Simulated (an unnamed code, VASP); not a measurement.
# Au: VASP beside the unnamed code

```
Au
1.0
    -1.65727    1.65727    1.52469
     1.65727   -1.65727    1.52469
     1.65727    1.65727   -1.52469
Au
1
Direct
  0.00000 0.00000 0.00000
```

Change from the starting cell: strain +0.000 along x and y, -0.080 along z, atoms carried along.

Alike in both runs: task single point; functional r2SCAN; k mesh 24 × 24 × 24; occupations gaussian, width 0.15 eV; no spin polarisation.

|  | VASP | unnamed code |
| --- | --- | --- |
| version | VASP 6.6.1 | unnamed code |
| potentials or method | VASP PAW PBE potentials, release 64 (Au) | scalar-relativistic, plane waves, PAW |
| plane-wave cutoff (eV) | 520 | 500 |
| valence electrons in the cell | 11 | 19 |

VASP gave:

| Item | Value |
| --- | --- |
| gap on the k mesh at the Fermi level (eV) | none |
| pressure (GPa) | 9.1 |
| traceless stress, the component that is largest in VASP (GPa) | -0.30 |

Problem. What did the unnamed code give for the same quantities?

Solution. gap on the k mesh at the Fermi level (eV): none; pressure (GPa): 8.7; traceless stress, the component that is largest in VASP (GPa): -0.29.

VASP's potentials were made for PBE, not for r2SCAN. A gap of «none» marks a metal or a gap that the smearing closes. VASP's potentials hold 11 valence electrons a cell and the unnamed code's 19, so a difference there can come from the potentials and not from the codes.

Neither program's run includes spin-orbit coupling.

How long it took:

|  | VASP | unnamed code |
| --- | --- | --- |
| wall time | not given | 13 s |
| run on | 1 core | 1 thread |
| processor | AMD EPYC 7R13 (Zen 3) | AMD EPYC 9R45 (Zen 5) |
| launch command | `mpirun -np 1 vasp_std > vasp.out` | `dft run input.yaml --threads 1 --pin off --max-ram 2560MiB --backend cpu --events-out ev --progress --plain --runs-dir out` |

Each time is that of a single run on a shared host, so it is rough. A time includes anything else that the run computed. The unnamed code was a development build.
